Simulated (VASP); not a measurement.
**CeO: single point with LDA+U**

Crystal: CeO.

```xyz
2
Lattice="0.0000 2.4260 2.4260 2.4260 0.0000 2.4260 2.4260 2.4260 0.0000" Properties=species:S:1:pos:R:3 pbc="T T T"
Ce    2.4260    2.4260    2.4260
O     0.0000    0.0000    0.0000
```

```
Program             : VASP 6.6.1
Task                : single point
Functional          : LDA
Potentials or basis : VASP PAW LDA potentials, release 64 (Ce, O)
Cutoff              : 600 eV
k mesh              : 7 × 7 × 7
Occupations         : gaussian, width 0.05 eV
Spin                : collinear spin, ferromagnetic start
Starting moments    : [0.97, 0.0] μB
Fixed moment        : 1.1 μB
Hubbard terms       : Ce f U = 2.0 eV
```

```json
{
  "Pressure": "9.2 GPa",
  "Net moment": "1.10 μB per cell",
  "Site moments": "Ce +0.93; O -0.02 μB",
  "Valence electrons inside the program's atomic spheres": "Ce 9.93; O 5.01"
}
```

Eigenvalues of the final occupation matrices:
```csv
site,spin,trace,eigenvalues
site 1 f,1,0.94,0.08 0.08 0.08 0.17 0.17 0.17 0.19
site 1 f,2,0.17,0.01 0.01 0.01 0.03 0.03 0.03 0.03
```

Wall time 47 s on 1 thread of Intel Xeon 8481C, on a shared host, peak memory 0.18 GiB.

Caveat: the magnetic or orbital state may not be the lowest; the cell stands under pressure; spin-orbit coupling is left out, which moves the levels of the heavy elements; the total moment is fixed, so each spin has its own Fermi level and the state may be an excited one. The state reached can hang on the start; a lower one may exist.
